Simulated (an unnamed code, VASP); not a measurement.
W: VASP beside the unnamed code

```
CELL_PARAMETERS angstrom
-1.63953 1.63953 1.56790
1.63953 -1.63953 1.56790
1.63953 1.63953 -1.56790
ATOMIC_POSITIONS crystal
W 0.00000 0.00000 0.00000
```

Change from the starting cell: strain +0.030 along x and y, -0.015 along z, atoms carried along.

Alike in both runs: task single point; functional PBE; k mesh 26 × 26 × 26; occupations gaussian, width 0.15 eV; no spin polarisation.

|  | VASP | unnamed code |
| --- | --- | --- |
| version | VASP 6.6.1 | unnamed code |
| potentials or method | VASP PAW PBE potentials, release 64 (W_sv) | scalar-relativistic, plane waves, PAW |
| plane-wave cutoff (eV) | 520 | 420 |
| valence electrons in the cell | 14 | 14 |

|  | VASP | unnamed code | unnamed code less VASP |
| --- | --- | --- | --- |
| gap on the k mesh at the Fermi level (eV) | none | none | - |
| pressure (GPa) | -11.5 | -11.8 | -0.36 |
| traceless stress, the component that is largest in VASP (GPa) | 8.51 | 8.51 | 0.000 |

A gap of «none» marks a metal or a gap that the smearing closes. With one functional, cell and mesh, what is left measures potentials, basis and numerics.

Spin-orbit coupling is off throughout.

How long it took:

- unnamed code: 5.4 s of wall time on 2 threads of an AMD EPYC 7R43 (Zen 3), started by `dft run input.yaml --threads 2 --pin off --max-ram 5120MiB --backend cpu --events-out ev --progress --plain --runs-dir out`.

Each time is that of a single run on a host shared with other jobs, which can slow it. A time includes anything else that the run computed. The unnamed code was a development build. These times show the scale of the cost.
